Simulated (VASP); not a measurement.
Set up this calculation in VASP 6.6.1, as the native input.

```yaml
Task: single point
Functional: PBE
Dispersion: D3(BJ)
Potentials_or_basis: VASP PAW PBE potentials, release 64 (La, O)
Cutoff: 600 eV
k_mesh: 9 × 9 × 4
Occupations: gaussian, width 0.02 eV
Spin: no spin polarisation
Dipole_correction: no
Further_INCAR_settings: ALGO = Normal; EDIFF = 1e-06; NBANDS = 28
```

The structure of La2O3 lies in POSCAR:

```
La2O3
1.0
    3.9227627620      0.0000000000      0.0000000000
   -1.9613813810      3.3972122049      0.0000000000
    0.0000000000      0.0000000000      6.1006274463
La O
2 3
Direct
    0.3333333333      0.6666666667      0.2457362325
    0.6666666667      0.3333333333      0.7542637675
    0.0000000000      0.0000000000      0.0000000000
    0.3333333333      0.6666666667      0.6461300070
    0.6666666667      0.3333333333      0.3538699930
```

One way to write it, as run:

INCAR

```
SYSTEM = La2O3
PREC     = Accurate       ! precision mode
ENCUT    = 600            ! plane-wave cutoff, eV
EDIFF    = 1E-6           ! SCF threshold, eV
ISMEAR   = 0              ! smearing method
SIGMA    = 0.02           ! smearing width, eV
LREAL    = .False.        ! projectors in reciprocal space
LASPH    = .True.         ! aspherical terms in the spheres
NELM     = 200            ! most SCF steps
ALGO     = Normal         ! electronic algorithm
ISIF     = 2              ! what is computed and relaxed
LWAVE    = .False.        ! write WAVECAR
LCHARG   = .False.        ! write CHGCAR
GGA      = PE             ! functional
IVDW     = 12             ! dispersion correction
NBANDS   = 28             ! bands
GGA_COMPAT= .False.      
LMAXMIX  = 6              ! l up to which the mixer works
```

KPOINTS

```
regular mesh
0
Gamma
  9 9 4
  0 0 0
```

Potentials or basis: VASP PAW PBE potentials, release 64 (La, O).

Command:

```sh
$ cat potpaw_PBE.64/La/POTCAR potpaw_PBE.64/O/POTCAR > POTCAR
$ mpirun -np 1 vasp_std > vasp.out
```

It gave:

```yaml
Pressure: -0.5 GPa
Largest_force: 0.017 eV/Å
Band_gap_on_the_k_mesh: 3.89 eV (least direct gap 3.98 eV)
Dispersion_energy_per_atom: -0.260 eV
```

Caveat: spin-orbit coupling is left out, which moves the levels of the heavy elements.

Wall time 2.3 min on 1 thread of Intel Xeon 8481C (shared host), peak memory 0.3 GiB.
